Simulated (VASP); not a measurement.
# Ca3Zn6As6CO in VASP: notebook

Runs on Ca3Zn6As6CO. Level: LDA. Tasks: single point.

Everything below comes from runs of VASP 6.6.1. Logs are shortened: lines on timing, memory, paths and dates and some standing lists are left out, and cuts for length are marked.

## Step 1: The cell of the first run

The cell holds a slab with vacuum, 17 atoms: a = 7.186 Å, b = 7.007 Å, c = 17.149 Å, α = 90.00°, β = 90.00°, γ = 90.00°.

## Step 2: Single point, LDA

INCAR

```
SYSTEM = Ca3Zn6As6CO
  PREC = Accurate
  ENCUT = 520
  EDIFF = 1E-6
  ISMEAR = -1
  SIGMA = 0.1
  LREAL = Auto
  LASPH = .True.
  NELM = 60
  ALGO = Normal
  ISIF = 2
  LWAVE = .False.
  LCHARG = .True.
  LELF = .True.
  LVHAR = .True.
  NBANDS = 85
```

KPOINTS

```
Automatic mesh
0
Gamma
  2 2 1
  0 0 0
```

POSCAR

```
Ca3Zn6As6CO
1.0
    7.1855040000      0.0000000000      0.0000000000
    0.0000000000      7.0073420000      0.0000000000
    0.0000000000      0.0000000000     17.1485520000
Ca Zn As C O
3 6 6 1 1
Direct
    0.0000000000      0.0000000000      0.0583139614
    0.4767236926      0.0051660102      0.1882782873
    0.9700920075      0.0515031234      0.2762798865
    0.3333377867      0.3695267050      0.0583139614
    0.6666616566      0.6304673013      0.0583139614
    0.7838976918      0.2963605887      0.1797586175
    0.1766194828      0.6660870841      0.1720495118
    0.3452228264      0.3938155152      0.2609783030
    0.6301436893      0.6067778624      0.2598936633
    0.3333377867      0.7395100739      0.0583139614
    0.6666616566      0.2604839324      0.0583139614
    0.8340820630      0.7542374841      0.1694253836
    0.1492449242      0.2434161198      0.1674018891
    0.3124624243      0.7270089001      0.3012265992
    0.6220997163      0.2808197459      0.3123470716
    0.7842873652      0.7296204467      0.3607534910
    0.8090455450      0.8477394139      0.4023721653
```

Potentials or basis: VASP PAW LDA potentials, release 64 (Ca_sv, Zn, As, C, O).

Run with:

```
$ cat potpaw_LDA.64/Ca_sv/POTCAR potpaw_LDA.64/Zn/POTCAR potpaw_LDA.64/As/POTCAR potpaw_LDA.64/C/POTCAR potpaw_LDA.64/O/POTCAR > POTCAR
$ mpirun -np 1 vasp_std > vasp.out
```

OUTCAR:

```text
SYSTEM = Ca3Zn6As6CO
   PREC = Accurate
   ENCUT = 520
   EDIFF = 1E-6
   ISMEAR = -1
   LREAL = Auto
   LASPH = .True.
   NELM = 60
   ISIF = 2

 ion  position               nearest neighbor table
   1  0.000  0.000  0.058-  13 2.75  12 2.83  11 3.01  10 3.01
   2  0.477  0.005  0.188-  13 2.91  14 2.99   6 3.01
   3  0.970  0.052  0.276-  13 2.64   6 2.73  12 2.94  15 3.04
   4  0.333  0.370  0.058-  13 2.46  11 2.51  10 2.59   5 3.01
   5  0.667  0.630  0.058-  12 2.41  10 2.51  11 2.59   4 3.01
   6  0.784  0.296  0.180-  11 2.26  15 2.56  13 2.66   3 2.73   9 2.80   2 3.01
   7  0.177  0.666  0.172-  10 2.31  14 2.46  12 2.54   8 2.73  13 2.97
   8  0.345  0.394  0.261-  15 2.32  13 2.38  14 2.45   9 2.53   7 2.73
   9  0.630  0.607  0.260-  16 2.23  12 2.37  15 2.46   8 2.53  14 2.53   6 2.80
  10  0.333  0.740  0.058-   7 2.31   5 2.51   4 2.59   1 3.01
  11  0.667  0.260  0.058-   6 2.26   4 2.51   5 2.59   1 3.01
  12  0.834  0.754  0.169-   9 2.37   5 2.41   7 2.54   1 2.83   3 2.94
  13  0.149  0.243  0.167-   8 2.38   4 2.46   3 2.64   6 2.66   1 2.75   2 2.91   7 2.97
  14  0.312  0.727  0.301-   8 2.45   7 2.46   9 2.53   2 2.99
  15  0.622  0.281  0.312-   8 2.32   9 2.46   6 2.56   3 3.04
  16  0.784  0.730  0.361-  17 1.11   9 2.23
  17  0.809  0.848  0.402-  16 1.11

  LATTYP: Found a simple orthorhombic cell.
 ALAT       =     7.0073420000
 B/A-ratio  =     1.0254250470
 C/A-ratio  =     2.4472263520

  Lattice vectors:

 A1 = (   0.0000000000,  -7.0073420000,   0.0000000000)
 A2 = (   7.1855040000,   0.0000000000,   0.0000000000)
 A3 = (   0.0000000000,   0.0000000000,  17.1485520000)

Analysis of symmetry for initial positions (statically):
=====================================================================
 Subroutine PRICEL returns:
 Original cell was already a primitive cell.

 Routine SETGRP: Setting up the symmetry group for a
 simple orthorhombic supercell.

 Subroutine GETGRP returns: Found  1 space group operations
 (whereof  1 operations were pure point group operations)
 out of a pool of  8 trial point group operations.

The static configuration has the point symmetry C_1 .

Analysis of symmetry for dynamics (positions and initial velocities):
=====================================================================
 Subroutine PRICEL returns:
 Original cell was already a primitive cell.

 Routine SETGRP: Setting up the symmetry group for a
 simple orthorhombic supercell.

 Subroutine GETGRP returns: Found  1 space group operations
 (whereof  1 operations were pure point group operations)
 out of a pool of  8 trial point group operations.

The dynamic configuration has the point symmetry C_1 .

 Subroutine INISYM returns: Found  1 space group operations
 (whereof  1 operations are pure point group operations),
 and found     1 'primitive' translations

----------------------------------------------------------------------------------------

                                     Primitive cell

  volume of cell :     863.4516

  direct lattice vectors                    reciprocal lattice vectors
     7.185504000  0.000000000  0.000000000     0.139169083  0.000000000  0.000000000
     0.000000000  7.007342000  0.000000000     0.000000000  0.142707463  0.000000000
     0.000000000  0.000000000 17.148552000     0.000000000  0.000000000  0.058313961

  length of vectors
     7.185504000  7.007342000 17.148552000     0.139169083  0.142707463  0.058313961

  position of ions in fractional coordinates (direct lattice)
     0.000000000  0.000000000  0.058313961
     0.476723693  0.005166010  0.188278287
     0.970092007  0.051503123  0.276279886
     0.333337787  0.369526705  0.058313961
     0.666661657  0.630467301  0.058313961
     0.783897692  0.296360589  0.179758617
[... 9 lines left out ...]
     0.784287365  0.729620447  0.360753491
     0.809045545  0.847739414  0.402372165

  ion indices of the primitive-cell ions
   primitive index   ion index
                 1           1
                 2           2
                 3           3
                 4           4
                 5           5
                 6           6
[... 9 lines left out ...]
                16          16
                17          17

----------------------------------------------------------------------------------------

 KPOINTS: Automatic mesh

Automatic generation of k-mesh.
 Grid dimensions read from file:
 generate k-points for:    2    2    1

 Generating k-lattice:

  Cartesian coordinates                     Fractional coordinates (reciprocal lattice)
     0.069584541  0.000000000  0.000000000     0.500000000  0.000000000  0.000000000
     0.000000000  0.071353732  0.000000000     0.000000000  0.500000000  0.000000000
     0.000000000  0.000000000  0.058313961     0.000000000  0.000000000  1.000000000

  Length of vectors
     0.069584541  0.071353732  0.058313961

  Shift w.r.t. Gamma in fractional coordinates (k-lattice)
     0.000000000  0.000000000  0.000000000

 Subroutine IBZKPT returns following result:
 ===========================================

 Found      4 irreducible k-points:

 Following reciprocal coordinates:
            Coordinates               Weight
  0.000000  0.000000  0.000000      1.000000
  0.500000  0.000000  0.000000      1.000000
  0.000000  0.500000  0.000000      1.000000
  0.500000  0.500000  0.000000      1.000000
   k-points           NKPTS =      4   k-points in BZ     NKDIM =      4   number of bands    NBANDS=     85
   number of dos      NEDOS =    301   number of ions     NIONS =     17
   total plane-waves  NPLWV = 373248
   dimension x,y,z NGX =    54 NGY =   54 NGZ =  128
   dimension x,y,z NGXF=   108 NGYF=  108 NGZF=  256
   ions per type =               3   6   6   1   1
   NGX,Y,Z   is equivalent  to a cutoff of  12.49, 12.81, 12.41 a.u.
   NGXF,Y,Z  is equivalent  to a cutoff of  24.99, 25.62, 24.82 a.u.
 SYSTEM =  Ca3Zn6As6CO
   PREC   = accura    normal or accurate (medium, high low for compatibility)
   ISTART =      0    job   : 0-new  1-cont  2-samecut
   ICHARG =      2    charge: 1-file 2-atom 10-const
   ISPIN  =      1    spin polarized calculation?
   LNONCOLLINEAR =      F non collinear calculations
   LSORBIT =      F    spin-orbit coupling
   LASPH  =      T    aspherical Exc in radial PAW
   ENCUT  =  520.0 eV  38.22 Ry    6.18 a.u.  13.36 13.03 31.88*2*pi/ulx,y,z
   NELM   =     60;   NELMIN=  2; NELMDL= -5     # of ELM steps
   EDIFF  = 0.1E-05   stopping-criterion for ELM
   LREAL  =      T    real-space projection
   EDIFFG = 0.1E-04   stopping-criterion for IOM
   NSW    =      0    number of steps for IOM
   IBRION =     -1    ionic relax: 0-MD 1-quasi-New 2-CG
   NFREE  =      0    steps in history (QN), initial steepest desc. (CG)
   ISIF   =      2    stress and relaxation
   ISYM   =      2    0-nonsym 1-usesym 2-fastsym
   POTIM  = 0.5000    time-step for ionic-motion
   TEBEG  =    0.0;   TEEND  =   0.0 temperature during run
   PSTRESS=    0.0 pullay stress
   NELECT =     142.0000    total number of electrons
   NUPDOWN=      -1.0000    fix difference up-down
   EMIN   =  10.00;   EMAX   =-10.00  energy-range for DOS
   EFERMI =   0.00;   METHOD = LEGACY
   ISMEAR =    -1;   SIGMA  =   0.10  broadening in eV -4-tet -1-fermi 0-gaus
   EFERMI_NEDOS =   21; number of points for ismear=-14 and -15
   IALGO  =     38    algorithm
   IMIX   =      4    mixing-type and parameters
     AMIX     =   0.40;   BMIX     =  1.00
     AMIX_MAG =   1.60;   BMIX_MAG =  1.00
  volume/ion in A,a.u.               =      50.79       342.76
  Fermi-wavevector in a.u.,A,eV,Ry     =   0.896929  1.694951 10.945648  0.804482
  Thomas-Fermi vector in A             =   2.019450
   LORBIT       =      0    0 simple, 1 ext, 2 COOP (PROOUT), +10 PAW based schemes
   GGA     = CA    functional components
   LHFCALC =     F    Hartree Fock is set to
   AEXX    =    0.0000 exact exchange contribution
   IVDW    =     0    specifies the selected vdW correction
   LEPSILON=     F    determine dielectric tensor
   LRPA    =     F    only Hartree local field effects (RPA)
 non-spin polarized calculation
  energy-cutoff  :      520.00
  volume of cell :      863.45
 maximum number of plane-waves:     23294
 NGX is ok and might be reduce to    54

 number of electron     142.0000056 magnetization

 Free energy of the ion-electron system (eV)
  ---------------------------------------------------
  ext. energy  EPLUGINS =         0.00000000
  ---------------------------------------------------
  free energy    TOTEN  =       -69.16587964 eV

  energy without entropy =      -69.12464700  energy(sigma->0) =      -69.14526332

 E-fermi :  -1.1214     XC(G=0):  -4.8137

 val. band max:       -1.3587049953   @ k =   0.0000   0.0000   0.0000
 cond. band min:      -0.8372827233   @ k =   0.5000   0.5000   0.0000
 fundamental gap:      0.5214222719
 Fermi energy:        -1.1214490084

 k-point     1 :       0.0000    0.0000    0.0000
  band No.  band energies     occupation
      1     -42.2348      2.00000
      2     -42.1994      2.00000
      3     -41.3853      2.00000
      4     -27.4790      2.00000
      5     -23.6776      2.00000
      6     -23.6185      2.00000
[... 75 lines left out ...]
     82       1.5603      0.00000
     83       1.6555      0.00000

 k-point     2 :       0.5000    0.0000    0.0000
  band No.  band energies     occupation
      1     -42.2348      2.00000
      2     -42.1994      2.00000
      3     -41.3853      2.00000
      4     -27.4790      2.00000
      5     -23.6781      2.00000
      6     -23.6182      2.00000
[... 75 lines left out ...]
     82       1.5724      0.00000
     83       1.9270      0.00000

 k-point     3 :       0.0000    0.5000    0.0000
  band No.  band energies     occupation
      1     -42.2348      2.00000
      2     -42.1994      2.00000
      3     -41.3853      2.00000
      4     -27.4791      2.00000
      5     -23.6776      2.00000
      6     -23.6186      2.00000
[... 75 lines left out ...]
     82       1.4750      0.00000
     83       1.6662      0.00000

 k-point     4 :       0.5000    0.5000    0.0000
  band No.  band energies     occupation
      1     -42.2348      2.00000
      2     -42.1994      2.00000
      3     -41.3853      2.00000
      4     -27.4790      2.00000
      5     -23.6781      2.00000
      6     -23.6183      2.00000
[... 75 lines left out ...]
     82       1.3960      0.00000
     83       1.5086      0.00000
 [bands above 83 left out]

------------------------ aborting loop because EDIFF is reached ----------------------------------------

  FORCE on cell =-STRESS in cart. coord.  units (eV):
  Direction    XX          YY          ZZ          XY          YZ          ZX
  --------------------------------------------------------------------------------------
  -------------------------------------------------------------------------------------
  Total       -6.9449670     -1.6373554      8.2386470      6.1133395      0.2548635      3.6141424
  in kB      -12.8867311     -3.0381942     15.2872184     11.3436049      0.4729120      6.7062207
  external PRESSURE =      -0.2125689 kB  Pullay stress =       0.0000000 kB

 VOLUME and BASIS-vectors are now :
 -----------------------------------------------------------------------------
  energy-cutoff  :      520.00
  volume of cell :      863.45
      direct lattice vectors                 reciprocal lattice vectors
     7.185504000  0.000000000  0.000000000     0.139169083  0.000000000  0.000000000
     0.000000000  7.007342000  0.000000000     0.000000000  0.142707463  0.000000000
     0.000000000  0.000000000 17.148552000     0.000000000  0.000000000  0.058313961

 POSITION                                       TOTAL-FORCE (eV/Angst)
 -----------------------------------------------------------------------------------
      0.00000      0.00000      1.00000        -0.143450     -0.273376     -0.252229
      3.42550      0.03620      3.22870         0.082772     -0.459135     -0.366526
      6.97060      0.36090      4.73780         0.124897     -1.258360      1.242959
      2.39520      2.58940      1.00000         0.707805      0.896834      0.542366
      4.79030      4.41790      1.00000        -0.854123     -0.771230      0.688357
      5.63270      2.07670      3.08260         0.121605      0.994163      0.719774
[... 9 lines left out ...]
      5.63550      5.11270      6.18640        -1.156358     -3.853414     -3.791201
      5.81340      5.94040      6.90010         0.967249      3.881692      3.506805
 -----------------------------------------------------------------------------------
    total drift:                               -0.010353     -0.017501      0.007423

  FREE ENERGIE OF THE ION-ELECTRON SYSTEM (eV)
  ---------------------------------------------------
  free  energy   TOTEN  =       -69.1658796352 eV

  energy  without entropy=      -69.1246469962  energy(sigma->0) =      -69.14526332
```

Wall time 11 min (1 thread of AMD EPYC 7R13 (Zen 3), shared host); peak memory 0.69 GiB.

Results:

```yaml
Free_energy: -69.1659 eV
Largest_force: 5.528 eV/Å
Band_gap_on_the_k_mesh: 0.52 eV (least direct gap 0.73 eV)
```

Forces in eV/Å, atoms in the order of the input:
```
Ca  -0.143 -0.273 -0.252
Ca   0.083 -0.459 -0.367
Ca   0.125 -1.258  1.243
Zn   0.708  0.897  0.542
Zn  -0.854 -0.771  0.688
Zn   0.122  0.994  0.720
Zn  -0.429 -0.133  0.789
Zn  -0.626  0.532  0.180
Zn   0.088  0.305  0.774
As   0.385 -0.384 -1.400
As  -0.681  0.402 -1.557
As   0.562  0.271 -0.224
As  -0.367  0.612 -0.518
As   0.031  0.006  0.036
As   1.186 -0.768 -0.371
C   -1.156 -3.853 -3.791
O    0.967  3.882  3.507
```

Caveat: the k points lie up to 0.45 Å⁻¹ apart; the atoms stand as in a frame of molecular dynamics; there is no dipole correction, which matters where the two faces differ.

[end of part 1 of 2]
